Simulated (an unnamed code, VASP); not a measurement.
## HfO2 in VASP and in the unnamed code

```
CELL_PARAMETERS angstrom
0.00000 2.52918 2.52918
2.52918 0.00000 2.52918
2.52918 2.52918 0.00000
ATOMIC_POSITIONS crystal
Hf 0.00000 0.00000 0.00000
O 0.25000 0.25000 0.25000
O 0.75000 0.75000 0.75000
```

Alike in both runs: task single point; functional PBEsol; k mesh 8 × 8 × 8; no spin polarisation.

|  | VASP | unnamed code |
| --- | --- | --- |
| version | VASP 6.6.1 | unnamed code |
| potentials or method | VASP PAW PBE potentials, release 64 (Hf_pv, O) | plane waves, PAW |
| plane-wave cutoff (eV) | 600 | 420 |
| occupations | gaussian, width 0.01 eV | fixed |
| valence electrons in the cell | 22 | 38 |

```csv
,VASP,unnamed code,unnamed code less VASP
gap on the k mesh at the Fermi level (eV),3.69,3.67,-0.022
```

VASP's potentials were made for PBE, not for PBEsol. VASP's potentials hold 22 valence electrons a cell and the unnamed code's 38, so a difference there can come from the potentials and not from the codes.

Neither program's run includes spin-orbit coupling.

How long it took:

- unnamed code: 4.7 s of wall time on 4 threads of an Arm Neoverse V1, started by `dft run input.yaml --threads 4 --pin off --max-ram 3686MiB --backend cpu --events-out ev --progress --plain --runs-dir out`.

Each run was timed once on a shared host, so it is rough. A time includes anything else that the run computed. The unnamed code was a development build. These times show the scale of the cost.
